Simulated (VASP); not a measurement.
# B18N17 (a cell with a defect): single point with PBE

System: B18N17 (a cell with a defect).

```xyz
35
Lattice="7.4650 0.0000 0.0000 -3.7325 6.4649 0.0000 0.0000 0.0000 6.4955" Properties=species:S:1:pos:R:3 pbc="T T T"
B     0.0210    1.5371    1.6493
B     1.1747    0.6429    4.8316
B    -1.1991    3.7287    1.6239
B    -0.0562    2.7702    4.8459
B    -2.4157    5.8659    1.5259
B    -1.2968    4.9441    4.8935
B     2.5193    1.6499    1.5773
B     3.6726    0.6220    4.9070
B     1.3301    3.6213    1.6425
B     2.4091    2.7773    5.2056
B     0.0544    5.8581    1.6786
B     1.1770    4.9451    4.8960
B     5.0409    1.5457    1.5419
B     6.1670    0.6342    4.7974
B     3.9121    3.7416    0.7831
B     4.9326    2.7766    5.1179
B     2.5544    5.8368    1.5032
B     3.6690    4.9629    5.0792
N    -0.0592    1.3493    4.7694
N     1.3077    0.8934    1.5829
N    -1.3209    3.5025    4.9244
N     0.0570    2.9732    1.7224
N    -2.5568    5.6468    4.8939
N    -1.1866    5.1552    1.6622
N     2.4260    1.3611    4.9833
N     3.7730    0.8875    1.6027
N     1.1915    3.4971    4.9816
N    -0.0590    5.6598    4.8309
N     1.3393    5.0819    1.6227
N     4.9058    1.3577    4.9070
N     6.2682    0.8059    1.6254
N     3.6825    3.5222    5.6105
N     5.0418    2.9869    1.3463
N     2.4283    5.6465    4.8686
N     3.8029    5.1340    1.2632
```

```yaml
Program: VASP 6.6.1
Task: single point
Functional: PBE
Potentials_or_basis: VASP PAW PBE potentials, release 64 (B, N)
Cutoff: 520 eV
k_mesh: 1 × 1 × 1
Occupations: fermi-dirac, width 0.01 eV
Spin: no spin polarisation
```

```yaml
Largest_force: 0.978 eV/Å
```

Forces on the atoms (eV/Å):
```
B    0.163 -0.034 -0.143
B   -0.026  0.008  0.014
B    0.139  0.070 -0.109
B   -0.022  0.003  0.004
B    0.097  0.261  0.023
B   -0.015  0.007  0.003
B   -0.136  0.109  0.005
B   -0.019 -0.003  0.004
B    0.178  0.015 -0.087
B    0.017  0.039  0.066
B    0.030  0.047 -0.021
B   -0.030  0.007 -0.005
B    0.004  0.063  0.057
B   -0.027  0.008 -0.007
B   -0.017  0.048  0.164
B   -0.062  0.036  0.044
B    0.036  0.071  0.027
B   -0.013 -0.044  0.050
N   -0.026  0.006  0.017
N   -0.323 -0.921  0.064
N   -0.028 -0.010  0.018
N    0.144 -0.062 -0.248
N   -0.036  0.013  0.017
N    0.023 -0.018 -0.086
N   -0.046  0.007  0.032
N   -0.021  0.106  0.034
N   -0.029 -0.012  0.019
N   -0.027  0.007  0.000
N    0.058  0.046 -0.012
N   -0.023  0.007  0.002
N   -0.025  0.047 -0.010
N   -0.031  0.010  0.017
N    0.056 -0.006  0.017
N   -0.026  0.009 -0.008
N    0.060  0.060  0.040
```

Levels at points of the mesh, in eV from the Fermi level:
```csv
k point,band 66,band 67,band 68,band 69,band 70,band 71
"(0.00, 0.00, 0.00)",-0.60,-0.22,-0.11,0.11,3.99,4.73
```

Run time: 90 s on 1 thread of Intel Xeon 8481C, on a shared host, peak memory 0.35 GiB.

Caveat: the k points lie up to 0.97 Å⁻¹ apart, too coarse for converged energies, forces and pressures; the cell carries a net charge on a neutralising background, which shifts energy and pressure; the cell is charged against a uniform background, so pressure and absolute levels hang on convention.
